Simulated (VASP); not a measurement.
# KI (P4/mmm) in VASP: notebook

The runs below take KI through single point, with PBEsol.

All numbers are computed with VASP 6.6.1; they aren't measurements. Logs are shortened: lines on timing, memory, paths and dates and some standing lists are left out, and cuts for length are marked.

## 1. The cell of the first run

It takes space group P4/mmm (No. 123, tetragonal). Conventional cell: a = 4.291 Å, b = 4.291 Å, c = 4.463 Å, α = 90.00°, β = 90.00°, γ = 90.00°. K (site symmetry 4/mmm) has 8 I at 3.77 Å and 6 K at 4.29 to 4.46 Å within 4.9 Å. Within 4.9 Å of I (site symmetry 4/mmm) lie 8 K at 3.77 Å and 6 I at 4.29 to 4.46 Å.

## 2. Single point, PBEsol (strain +0.000 along x and y, +0.040 along z)

Input file INCAR:

```
SYSTEM = KI
PREC = Accurate
ENCUT = 520
EDIFF = 1E-6
ISMEAR = 0
SIGMA = 0.05
LREAL = .False.
LASPH = .True.
NELM = 60
ALGO = Normal
ISIF = 2
LWAVE = .False.
LCHARG = .False.
GGA = PS
NBANDS = 15
```

Input file KPOINTS:

```
regular mesh
0
Gamma
  6 6 6
  0 0 0
```

Input file POSCAR:

```
KI
1.0
    4.2911966600      0.0000000000      0.0000000000
    0.0000000000      4.2911966600      0.0000000000
    0.0000000000      0.0000000000      4.4628445264
K I
1 1
Direct
    0.0000000000      0.0000000000      0.0000000000
    0.5000000000      0.5000000000      0.5000000000
```

Potentials or basis: VASP PAW PBE potentials, release 64 (K_sv, I).

Started as:

```
$ cat potpaw_PBE.64/K_sv/POTCAR potpaw_PBE.64/I/POTCAR > POTCAR
$ mpirun -np 1 vasp_std > vasp.out
```

OUTCAR:

```text
SYSTEM = KI
   PREC = Accurate
   ENCUT = 520
   EDIFF = 1E-6
   ISMEAR = 0
   LREAL = .False.
   LASPH = .True.
   NELM = 60
   ISIF = 2
   GGA = PS

 ion  position               nearest neighbor table
   1  0.000  0.000  0.000-
   2  0.500  0.500  0.500-

  LATTYP: Found a simple tetragonal cell.
 ALAT       =     4.2911966600
 C/A-ratio  =     1.0400000000

  Lattice vectors:

 A1 = (   4.2911966600,   0.0000000000,   0.0000000000)
 A2 = (   0.0000000000,   4.2911966600,   0.0000000000)
 A3 = (   0.0000000000,   0.0000000000,   4.4628445264)

Analysis of symmetry for initial positions (statically):
=====================================================================
 Subroutine PRICEL returns:
 Original cell was already a primitive cell.

 Routine SETGRP: Setting up the symmetry group for a
 simple tetragonal supercell.

 Subroutine GETGRP returns: Found 16 space group operations
 (whereof 16 operations were pure point group operations)
 out of a pool of 16 trial point group operations.

The static configuration has the point symmetry D_4h.

Analysis of symmetry for dynamics (positions and initial velocities):
=====================================================================
 Subroutine PRICEL returns:
 Original cell was already a primitive cell.

 Routine SETGRP: Setting up the symmetry group for a
 simple tetragonal supercell.

 Subroutine GETGRP returns: Found 16 space group operations
 (whereof 16 operations were pure point group operations)
 out of a pool of 16 trial point group operations.

The dynamic configuration has the point symmetry D_4h.

 Subroutine INISYM returns: Found 16 space group operations
 (whereof 16 operations are pure point group operations),
 and found     1 'primitive' translations

----------------------------------------------------------------------------------------

                                     Primitive cell

  volume of cell :      82.1805

  direct lattice vectors                    reciprocal lattice vectors
     4.291196660  0.000000000  0.000000000     0.233035230  0.000000000  0.000000000
     0.000000000  4.291196660  0.000000000     0.000000000  0.233035230  0.000000000
     0.000000000  0.000000000  4.462844526     0.000000000  0.000000000  0.224072336

  length of vectors
     4.291196660  4.291196660  4.462844526     0.233035230  0.233035230  0.224072336

  position of ions in fractional coordinates (direct lattice)
     0.000000000  0.000000000  0.000000000
     0.500000000  0.500000000  0.500000000

  ion indices of the primitive-cell ions
   primitive index   ion index
                 1           1
                 2           2

----------------------------------------------------------------------------------------

 KPOINTS: regular mesh

Automatic generation of k-mesh.
 Grid dimensions read from file:
 generate k-points for:    6    6    6

 Generating k-lattice:

  Cartesian coordinates                     Fractional coordinates (reciprocal lattice)
     0.038839205  0.000000000  0.000000000     0.166666667  0.000000000  0.000000000
     0.000000000  0.038839205  0.000000000     0.000000000  0.166666667  0.000000000
     0.000000000  0.000000000  0.037345389     0.000000000  0.000000000  0.166666667

  Length of vectors
     0.038839205  0.038839205  0.037345389

  Shift w.r.t. Gamma in fractional coordinates (k-lattice)
     0.000000000  0.000000000  0.000000000

 Subroutine IBZKPT returns following result:
 ===========================================

 Found     40 irreducible k-points:

 Following reciprocal coordinates:
            Coordinates               Weight
  0.000000  0.000000  0.000000      1.000000
  0.166667  0.000000  0.000000      4.000000
  0.333333  0.000000  0.000000      4.000000
  0.500000  0.000000  0.000000      2.000000
  0.166667  0.166667  0.000000      4.000000
  0.333333  0.166667  0.000000      8.000000
[... 16 lines left out ...]
  0.333333  0.000000  0.333333      8.000000
  0.500000  0.000000  0.333333      4.000000
 [... further k-points ...]
   k-points           NKPTS =     40   k-points in BZ     NKDIM =     40   number of bands    NBANDS=     15
   number of dos      NEDOS =    301   number of ions     NIONS =      2
   total plane-waves  NPLWV =  36864
   dimension x,y,z NGX =    32 NGY =   32 NGZ =   36
   dimension x,y,z NGXF=    64 NGYF=   64 NGZF=   72
   ions per type =               1   1
   NGX,Y,Z   is equivalent  to a cutoff of  12.40, 12.40, 13.41 a.u.
   NGXF,Y,Z  is equivalent  to a cutoff of  24.79, 24.79, 26.82 a.u.
 SYSTEM =  KI
   PREC   = accura    normal or accurate (medium, high low for compatibility)
   ISTART =      0    job   : 0-new  1-cont  2-samecut
   ICHARG =      2    charge: 1-file 2-atom 10-const
   ISPIN  =      1    spin polarized calculation?
   LNONCOLLINEAR =      F non collinear calculations
   LSORBIT =      F    spin-orbit coupling
   LASPH  =      T    aspherical Exc in radial PAW
   ENCUT  =  520.0 eV  38.22 Ry    6.18 a.u.   7.98  7.98  8.30*2*pi/ulx,y,z
   NELM   =     60;   NELMIN=  2; NELMDL= -5     # of ELM steps
   EDIFF  = 0.1E-05   stopping-criterion for ELM
   LREAL  =      F    real-space projection
   EDIFFG = 0.1E-04   stopping-criterion for IOM
   NSW    =      0    number of steps for IOM
   IBRION =     -1    ionic relax: 0-MD 1-quasi-New 2-CG
   NFREE  =      0    steps in history (QN), initial steepest desc. (CG)
   ISIF   =      2    stress and relaxation
   ISYM   =      2    0-nonsym 1-usesym 2-fastsym
   POTIM  = 0.5000    time-step for ionic-motion
   TEBEG  =    0.0;   TEEND  =   0.0 temperature during run
   PSTRESS=    0.0 pullay stress
   NELECT =      16.0000    total number of electrons
   NUPDOWN=      -1.0000    fix difference up-down
   EMIN   =  10.00;   EMAX   =-10.00  energy-range for DOS
   EFERMI =   0.00;   METHOD = LEGACY
   ISMEAR =     0;   SIGMA  =   0.05  broadening in eV -4-tet -1-fermi 0-gaus
   EFERMI_NEDOS =   21; number of points for ismear=-14 and -15
   IALGO  =     38    algorithm
   IMIX   =      4    mixing-type and parameters
     AMIX     =   0.40;   BMIX     =  1.00
     AMIX_MAG =   1.60;   BMIX_MAG =  1.00
  volume/ion in A,a.u.               =      41.09       277.29
  Fermi-wavevector in a.u.,A,eV,Ry     =   0.948838  1.793043 12.249231  0.900293
  Thomas-Fermi vector in A             =   2.077064
   LORBIT       =      0    0 simple, 1 ext, 2 COOP (PROOUT), +10 PAW based schemes
   GGA     = PS    functional components
   LHFCALC =     F    Hartree Fock is set to
   AEXX    =    0.0000 exact exchange contribution
   IVDW    =     0    specifies the selected vdW correction
   LEPSILON=     F    determine dielectric tensor
   LRPA    =     F    only Hartree local field effects (RPA)
 non-spin polarized calculation
 Gauss-broadening in eV      SIGMA  =   0.05
  energy-cutoff  :      520.00
  volume of cell :       82.18
 maximum number of plane-waves:      2256
 NGX is ok and might be reduce to    32

 number of electron      16.0000001 magnetization

 Free energy of the ion-electron system (eV)
  ---------------------------------------------------
  ext. energy  EPLUGINS =         0.00000000
  ---------------------------------------------------
  free energy    TOTEN  =        -5.70023125 eV

  energy without entropy =       -5.70023125  energy(sigma->0) =       -5.70023125

 E-fermi :   0.8509     XC(G=0):  -7.7102

 val. band max:        0.6076827331   @ k =   0.5000   0.0000   0.5000
 cond. band min:       3.6144608632   @ k =   0.0000   0.0000   0.0000
 fundamental gap:      3.0067781301
 Fermi energy:         0.8508953763

 k-point     1 :       0.0000    0.0000    0.0000
  band No.  band energies     occupation
      1     -28.6946      2.00000
      2     -12.2096      2.00000
      3     -12.2096      2.00000
      4     -12.2076      2.00000
      5     -10.5629      2.00000
      6       0.0276      2.00000
      7       0.2798      2.00000
      8       0.2798      2.00000
      9       3.6145      0.00000
     10       5.2169      0.00000
     11       5.3641      0.00000
     12       8.8019      0.00000
     13       8.8019      0.00000
     14       9.0464      0.00000
     15      10.7103      0.00000

 k-point     2 :       0.1667    0.0000    0.0000
  band No.  band energies     occupation
      1     -28.6934      2.00000
      2     -12.2501      2.00000
      3     -12.2069      2.00000
      4     -12.2047      2.00000
      5     -10.4926      2.00000
      6      -0.3725      2.00000
      7       0.0501      2.00000
      8       0.3047      2.00000
      9       4.1657      0.00000
     10       5.4594      0.00000
     11       5.9926      0.00000
     12       8.6713      0.00000
     13       8.9137      0.00000
     14       8.9181      0.00000
     15      10.0204      0.00000

 k-point     3 :       0.3333    0.0000    0.0000
  band No.  band energies     occupation
      1     -28.6911      2.00000
      2     -12.3256      2.00000
      3     -12.2015      2.00000
      4     -12.1987      2.00000
      5     -10.3523      2.00000
      6      -1.2910      2.00000
      7       0.0957      2.00000
      8       0.3551      2.00000
      9       5.1036      0.00000
     10       6.0449      0.00000
     11       7.1506      0.00000
     12       8.5327      0.00000
     13       8.5770      0.00000
     14       8.8194      0.00000
     15       9.1964      0.00000

 k-point     4 :       0.5000    0.0000    0.0000
  band No.  band energies     occupation
      1     -28.6899      2.00000
      2     -12.3611      2.00000
      3     -12.1988      2.00000
      4     -12.1957      2.00000
      5     -10.2818      2.00000
      6      -1.6605      2.00000
      7       0.1187      2.00000
      8       0.3807      2.00000
      9       5.7491      0.00000
     10       6.6509      0.00000
     11       7.3815      0.00000
     12       7.5326      0.00000
     13       8.7900      0.00000
     14       9.0361      0.00000
     15       9.0431      0.00000
[... 307 lines left out ...]
 k-point    22 :       0.1667    0.0000    0.3333
  band No.  band energies     occupation
      1     -28.6913      2.00000
      2     -12.2945      2.00000
      3     -12.2294      2.00000
      4     -12.2014      2.00000
      5     -10.3532      2.00000
      6      -1.2133      2.00000
      7      -0.1805      2.00000
      8       0.3702      2.00000
      9       5.5093      0.00000
     10       6.0793      0.00000
     11       7.0162      0.00000
     12       8.2104      0.00000
     13       8.3199      0.00000
     14       9.1044      0.00000
     15       9.1366      0.00000

 k-point    23 :       0.3333    0.0000    0.3333
  band No.  band energies     occupation
      1     -28.6890      2.00000
      2     -12.2913      2.00000
      3     -12.2570      2.00000
      4     -12.1968      2.00000
      5     -10.2964      2.00000
      6      -1.0561      2.00000
      7      -0.8638      2.00000
      8       0.4862      2.00000
      9       5.1678      0.00000
     10       6.0949      0.00000
     11       7.7016      0.00000
     12       7.9933      0.00000
     13       8.2334      0.00000
     14       8.4112      0.00000
     15       9.4812      0.00000

 k-point    24 :       0.5000    0.0000    0.3333
  band No.  band energies     occupation
      1     -28.6878      2.00000
      2     -12.3135      2.00000
      3     -12.2466      2.00000
      4     -12.1946      2.00000
      5     -10.2671      2.00000
      6      -1.2985      2.00000
      7      -0.8067      2.00000
      8       0.5475      2.00000
      9       4.8049      0.00000
     10       6.2312      0.00000
     11       7.6670      0.00000
     12       7.7057      0.00000
     13       8.2653      0.00000
     14       8.8428      0.00000
     15       9.9839      0.00000

 [... further k-points ...]

------------------------ aborting loop because EDIFF is reached ----------------------------------------

  FORCE on cell =-STRESS in cart. coord.  units (eV):
  Direction    XX          YY          ZZ          XY          YZ          ZX
  --------------------------------------------------------------------------------------
  -------------------------------------------------------------------------------------
  Total       -0.3149734     -0.3149734     -0.8495237      0.0000000      0.0000000     -0.0000000
  in kB       -6.1406707     -6.1406707    -16.5621789      0.0000000      0.0000000     -0.0000000
  external PRESSURE =      -9.6145067 kB  Pullay stress =       0.0000000 kB

 VOLUME and BASIS-vectors are now :
 -----------------------------------------------------------------------------
  energy-cutoff  :      520.00
  volume of cell :       82.18
      direct lattice vectors                 reciprocal lattice vectors
     4.291196660  0.000000000  0.000000000     0.233035230  0.000000000  0.000000000
     0.000000000  4.291196660  0.000000000     0.000000000  0.233035230  0.000000000
     0.000000000  0.000000000  4.462844526     0.000000000  0.000000000  0.224072336

 POSITION                                       TOTAL-FORCE (eV/Angst)
 -----------------------------------------------------------------------------------
      0.00000      0.00000      0.00000         0.000000      0.000000      0.000000
      2.14560      2.14560      2.23142         0.000000      0.000000      0.000000
 -----------------------------------------------------------------------------------
    total drift:                                0.000000      0.000000     -0.000000

  FREE ENERGIE OF THE ION-ELECTRON SYSTEM (eV)
  ---------------------------------------------------
  free  energy   TOTEN  =        -5.7002312483 eV

  energy  without entropy=       -5.7002312483  energy(sigma->0) =       -5.70023125
```

It took 37 s on 1 thread of Intel Xeon Platinum 8259CL at 2.50GHz (Skylake/Cascade Lake), shared host; peak memory 0.21 GiB.

What came out:

| Property | Result |
| --- | --- |
| Free energy | -5.7002 eV |
| Pressure | -1.0 GPa |
| Band gap on the k mesh | 3.01 eV (least direct gap 3.33 eV) |

Caveat: the cell differs from its parent crystal (strain +0.000 along x and y, +0.040 along z); the PAW data sets were made with another functional, which shifts forces and pressure a little; spin-orbit coupling is left out, which moves the levels of the heavy elements. A k mesh can miss the band edges.

## 3. Single point, PBEsol (strain +0.040 along x and y, +0.000 along z)

Input file INCAR:

```
ALGO = Normal
EDIFF = 1E-7
ENCUT = 520
GGA = PS
ISIF = 2
ISMEAR = 0
LASPH = True
LCHARG = False
LREAL = False
LWAVE = False
NBANDS = 15
NELM = 60
PREC = Accurate
SIGMA = 0.05
```

Input file KPOINTS:

```
k-points
0
Gamma
  6 6 6
```

Input file POSCAR:

```
KI
1.0
    4.4628445264      0.0000000000      0.0000000000
    0.0000000000      4.4628445264      0.0000000000
    0.0000000000      0.0000000000      4.2911966600
K I
1 1
Direct
    0.0000000000      0.0000000000      0.0000000000
    0.5000000000      0.5000000000      0.5000000000
```

Potentials or basis: VASP PAW PBE potentials, release 64 (K_sv, I).

Started as:

```
$ cat potpaw_PBE.64/K_sv/POTCAR potpaw_PBE.64/I/POTCAR > POTCAR
$ mpirun -np 1 vasp_std > vasp.out
```

OUTCAR:

```text
EDIFF = 1E-7
   ENCUT = 520
   GGA = PS
   ISIF = 2
   ISMEAR = 0
   LASPH = True
   LREAL = False
   NELM = 60
   PREC = Accurate

 ion  position               nearest neighbor table
   1  0.000  0.000  0.000-
   2  0.500  0.500  0.500-

  LATTYP: Found a simple tetragonal cell.
 ALAT       =     4.4628445264
 C/A-ratio  =     0.9615384615

  Lattice vectors:

[... 616 lines left out ...]
     15       9.4837      0.00000

 [... further k-points ...]

------------------------ aborting loop because EDIFF is reached ----------------------------------------

  FORCE on cell =-STRESS in cart. coord.  units (eV):
  Direction    XX          YY          ZZ          XY          YZ          ZX
  --------------------------------------------------------------------------------------
  -------------------------------------------------------------------------------------
  Total       -0.8780669     -0.8780669     -0.3412772      0.0000000     -0.0000000      0.0000000
  in kB      -16.4602439    -16.4602439     -6.3975824      0.0000000     -0.0000000      0.0000000
  external PRESSURE =     -13.1060234 kB  Pullay stress =       0.0000000 kB

 VOLUME and BASIS-vectors are now :
 -----------------------------------------------------------------------------
  energy-cutoff  :      520.00
  volume of cell :       85.47
      direct lattice vectors                 reciprocal lattice vectors
     4.462844526  0.000000000  0.000000000     0.224072336  0.000000000  0.000000000
     0.000000000  4.462844526  0.000000000     0.000000000  0.224072336  0.000000000
     0.000000000  0.000000000  4.291196660     0.000000000  0.000000000  0.233035230

 POSITION                                       TOTAL-FORCE (eV/Angst)
 -----------------------------------------------------------------------------------
      0.00000      0.00000      0.00000         0.000000      0.000000      0.000000
      2.23142      2.23142      2.14560         0.000000      0.000000      0.000000
 -----------------------------------------------------------------------------------
    total drift:                               -0.000000      0.000000      0.000000

  FREE ENERGIE OF THE ION-ELECTRON SYSTEM (eV)
  ---------------------------------------------------
  free  energy   TOTEN  =        -5.6768124088 eV

  energy  without entropy=       -5.6768124088  energy(sigma->0) =       -5.67681241
```

stdout:

```text
POSCAR found type information on POSCAR K I
 POSCAR found :  2 types and       2 ions
 scaLAPACK will be used
 -----------------------------------------------------------------------------
|                                                                             |
|                                                                             |
|     You enforced a specific xc type in the INCAR file but a different       |
|     I HOPE YOU KNOW WHAT YOU ARE DOING!                                     |
|                                                                             |
 -----------------------------------------------------------------------------

 LDA part: xc-table for (Slater+PW92), standard interpolation
 POSCAR, INCAR and KPOINTS ok, starting setup
 FFT: planning ... GRIDC
 FFT: planning ... GRID_SOFT
 FFT: planning ... GRID
 WAVECAR not read
 entering main loop
```

Wall time 50 s (1 thread of Intel Xeon Platinum 8259CL at 2.50GHz (Skylake/Cascade Lake), shared host); peak memory 0.22 GiB.

What came out:

```yaml
Free_energy: -5.6768 eV
Pressure: -1.3 GPa
Band_gap_on_the_k_mesh: 2.87 eV (least direct gap 3.15 eV)
```

Levels at points of the mesh, in eV from the valence-band top:
```csv
k point,band 4,band 5,band 6,band 7,band 8,band 9,band 10,band 11,band 12,band 13
"(0.00, 0.00, 0.00)",-12.92,-11.14,-0.54,-0.54,-0.29,2.87,4.60,4.78,7.99,8.25
"(0.50, 0.00, 0.00)",-12.91,-10.92,-2.18,-0.48,-0.22,5.02,5.96,6.45,6.91,8.18
"(0.50, 0.50, 0.00)",-12.91,-10.89,-1.68,-1.68,0.00,3.67,5.61,6.86,6.86,8.44
"(0.00, 0.00, 0.50)",-12.91,-10.88,-2.20,-0.42,-0.42,4.99,6.06,6.52,6.86,8.21
"(0.50, 0.00, 0.50)",-12.90,-10.84,-1.72,-1.61,-0.19,3.78,5.36,6.50,6.57,8.28
"(0.50, 0.50, 0.50)",-12.96,-10.72,-1.66,-1.56,-1.56,5.33,5.33,5.38,8.31,8.31
```

Caveat: the cell differs from its parent crystal (strain +0.040 along x and y, +0.000 along z); the PAW data sets were made with another functional, which shifts forces and pressure a little; spin-orbit coupling is left out, which moves the levels of the heavy elements. A k mesh can miss the band edges.
